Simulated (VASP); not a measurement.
# AsP in VASP: a series of runs, part 2 of 2

VASP 6.6.1. Earlier steps stand in the parts before.

**4. Single point, HSE06 (uniaxial y strain +3.0%)**

File POSCAR:

```
AsP
1.0
    3.4334996683      0.0000000000      0.0000000000
   -1.7167498341      3.0627028747      0.0000000000
    0.0000000000      0.0000000000     26.2827734898
P As
1 1
Direct
    0.3339631468      0.6679262935      0.3225357379
    0.6660368532      0.3320737065      0.3715077104
```

File INCAR.step1:

```
  ALGO = Normal
  DIPOL = 0.5 0.5 0.347
  EDIFF = 1E-5
  ENCUT = 400
  GGA = PE
  GGA_COMPAT = False
  IDIPOL = 3
  ISIF = 2
  ISMEAR = 0
  LASPH = True
  LDIPOL = True
  LREAL = False
  LWAVE = True
  NBANDS = 12
  NELM = 120
  NELMDL = -8
  PREC = Accurate
  SIGMA = 0.01
```

File INCAR.step2:

```
  ALGO = Normal
  DIPOL = 0.5 0.5 0.347
  EDIFF = 1E-6
  ENCUT = 400
  GGA = PE
  GGA_COMPAT = False
  HFSCREEN = 0.2079
  IDIPOL = 3
  ISIF = 2
  ISMEAR = 0
  ISTART = 1
  LASPH = True
  LCHARG = True
  LDIPOL = True
  LELF = True
  LHFCALC = True
  LREAL = False
  LVACPOTAV = True
  LVHAR = True
  LWAVE = False
  NBANDS = 12
  NELM = 120
  PREC = Accurate
  PRECFOCK = Normal
  SIGMA = 0.01
```

File KPOINTS:

```
k-points
0
Gamma
  6 6 1
```

Potentials or basis: VASP PAW PBE potentials, release 64 (P, As).

Run with:

```sh
> cat potpaw_PBE.64/P/POTCAR potpaw_PBE.64/As/POTCAR > POTCAR
> cp INCAR.step1 INCAR
> mpirun -np 1 vasp_std > vasp.out
> cp INCAR.step2 INCAR
> mpirun -np 1 vasp_std > vasp.out
```

OUTCAR:

```text
EDIFF = 1E-6
   ENCUT = 400
   GGA = PE
   HFSCREEN = 0.2079
   ISIF = 2
   ISMEAR = 0
   ISTART = 1
   LASPH = True
   LHFCALC = True
   LREAL = False
   NELM = 120
   PREC = Accurate
   PRECFOCK = Normal

 ion  position               nearest neighbor table
   1  0.334  0.668  0.323-   2 2.38   2 2.38   2 2.41
   2  0.666  0.332  0.372-   1 2.38   1 2.38   1 2.41

  LATTYP: Found a base centered orthorhombic cell.
 ALAT       =     3.4334996683
 B/A-ratio  =     1.7840123318
 C/A-ratio  =     7.6548058916

  Lattice vectors:

 A1 = (   1.7167498341,  -3.0627028747,   0.0000000000)
 A2 = (   1.7167498342,   3.0627028747,   0.0000000000)
 A3 = (   0.0000000000,   0.0000000000,  26.2827734898)

Analysis of symmetry for initial positions (statically):
=====================================================================
 Subroutine PRICEL returns:
 Original cell was already a primitive cell.

 Routine SETGRP: Setting up the symmetry group for a
 base centered orthorhombic supercell.

 Subroutine GETGRP returns: Found  2 space group operations
 (whereof  2 operations were pure point group operations)
 out of a pool of  8 trial point group operations.

The static configuration has the point symmetry C_1h.

Analysis of symmetry for dynamics (positions and initial velocities):
=====================================================================
 Subroutine PRICEL returns:
 Original cell was already a primitive cell.

 Routine SETGRP: Setting up the symmetry group for a
 base centered orthorhombic supercell.

 Subroutine GETGRP returns: Found  2 space group operations
 (whereof  2 operations were pure point group operations)
 out of a pool of  8 trial point group operations.

The dynamic configuration has the point symmetry C_1h.

 Subroutine INISYM returns: Found  2 space group operations
 (whereof  2 operations are pure point group operations),
 and found     1 'primitive' translations

[... 120 lines left out ...]
   LRPA    =     F    only Hartree local field effects (RPA)
 non-spin polarized calculation
 Gauss-broadening in eV      SIGMA  =   0.01
  energy-cutoff  :      400.00
  volume of cell :      276.38
 maximum number of plane-waves:      5042
 NGX is ok and might be reduce to    24
  NGX = 18; NGY = 18; NGZ =140

 number of electron       9.9999998 magnetization

 dipolmoment           0.000000      0.000000     -0.027743 electrons x Angstroem

 Free energy of the ion-electron system (eV)
  ---------------------------------------------------
  ext. energy  EPLUGINS =         0.00000000
  ---------------------------------------------------
  free energy    TOTEN  =       -11.90299075 eV

  energy without entropy =      -11.90299075  energy(sigma->0) =      -11.90299075

 E-fermi :  -4.7870     XC(G=0):  -1.6401

 val. band max:       -4.8309946484   @ k =  -0.3333   0.1667   0.0000
 cond. band min:      -2.3378714863   @ k =   0.3333   0.0000   0.0000
 fundamental gap:      2.4931231621
 Fermi energy:        -4.7869671796

 k-point     1 :       0.0000    0.0000    0.0000
  band No.  band energies     occupation
      1     -19.8012      2.00000
      2     -11.9684      2.00000
      3      -5.1367      2.00000
      4      -4.9842      2.00000
      5      -4.8428      2.00000
      6      -1.4947      0.00000
      7      -0.3069      0.00000
      8      -0.0915      0.00000
      9       1.0150      0.00000
     10       1.4776      0.00000
     11       1.7429      0.00000
     12       2.1540      0.00000
[... 166 lines left out ...]
 k-point    13 :       0.0000    0.5000    0.0000
  band No.  band energies     occupation
      1     -17.0107      2.00000
      2     -14.5463      2.00000
      3      -8.2847      2.00000
      4      -6.8331      2.00000
      5      -6.2434      2.00000
      6      -1.8061      0.00000
      7      -0.4532      0.00000
      8       1.3935      0.00000
      9       2.5390      0.00000
     10       4.7874      0.00000
     11       4.9328      0.00000
     12       5.3305      0.00000

------------------------ aborting loop because EDIFF is reached ----------------------------------------

  FORCE on cell =-STRESS in cart. coord.  units (eV):
  Direction    XX          YY          ZZ          XY          YZ          ZX
  --------------------------------------------------------------------------------------
  -------------------------------------------------------------------------------------
  Total       -0.4342534     -1.5412189     -0.2210826     -0.0000000     -0.0049254     -0.0000000
  in kB       -2.5173337     -8.9343269     -1.2815989     -0.0000000     -0.0285521     -0.0000000
  external PRESSURE =      -4.2444198 kB  Pullay stress =       0.0000000 kB

 VOLUME and BASIS-vectors are now :
 -----------------------------------------------------------------------------
  energy-cutoff  :      400.00
  volume of cell :      276.38
      direct lattice vectors                 reciprocal lattice vectors
     3.433499668  0.000000000  0.000000000     0.291248026  0.163254491  0.000000000
    -1.716749834  3.062702875  0.000000000     0.000000000  0.326508983  0.000000000
     0.000000000  0.000000000 26.282773490     0.000000000  0.000000000  0.038047735

 POSITION                                       TOTAL-FORCE (eV/Angst)
 -----------------------------------------------------------------------------------
      0.00000      2.04566      8.47713         0.000000      0.003904      0.161528
      1.71675      1.01704      9.76425        -0.000000     -0.003904     -0.161528
 -----------------------------------------------------------------------------------
    total drift:                                0.000000     -0.000015      0.000235

  FREE ENERGIE OF THE ION-ELECTRON SYSTEM (eV)
  ---------------------------------------------------
  free  energy   TOTEN  =       -11.9029907471 eV

  energy  without entropy=      -11.9029907471  energy(sigma->0) =      -11.90299075

 vacuum level on the upper side and lower side of the slab         1.327         1.799
```

It took 41 min on 1 thread of Intel Xeon 8259CL, shared host; peak memory 0.39 GiB.

Results:

```
Free energy            : -11.9030 eV
Largest force          : 0.162 eV/Å
Band gap on the k mesh : 2.49 eV (least direct gap 2.86 eV)
```

Forces in eV/Å, atoms in the order of the input:
```
P    0.000  0.004  0.162
As   0.000 -0.004 -0.162
```

Caveat: the cell differs from its parent crystal (uniaxial y strain +3.0%); the PAW data sets were made with another functional, which shifts forces and pressure a little.

**5. Overview**

| cell | gap on the mesh (eV) | largest force (eV/Å) |
| --- | --- | --- |
| a = 3.605, b = 3.605, c = 26.283 Å, angles 90.0, 90.0, 120.0°, 2 atoms, strain +5.0% | 2.31 | 0.17 |
| a = 3.485, b = 3.446, c = 26.283 Å, angles 90.0, 90.0, 120.4°, 2 atoms, uniaxial x strain +1.5% | 2.50 | 0.17 |
| a = 3.433, b = 3.511, c = 26.283 Å, angles 90.0, 90.0, 119.3°, 2 atoms, uniaxial y strain +3.0% | 2.49 | 0.16 |

Alike in all rows: task single point; level HSE06; potentials or basis VASP PAW PBE potentials, release 64 (P, As); no spin polarisation; k mesh 6 × 6 × 1; cutoff (eV) 400; smearing gaussian 0.01 eV.

Caveats: the PAW data sets were made with another functional, which shifts forces and pressure a little.

Total energies depend on the potentials used, so only differences within one code and one set of settings carry meaning.
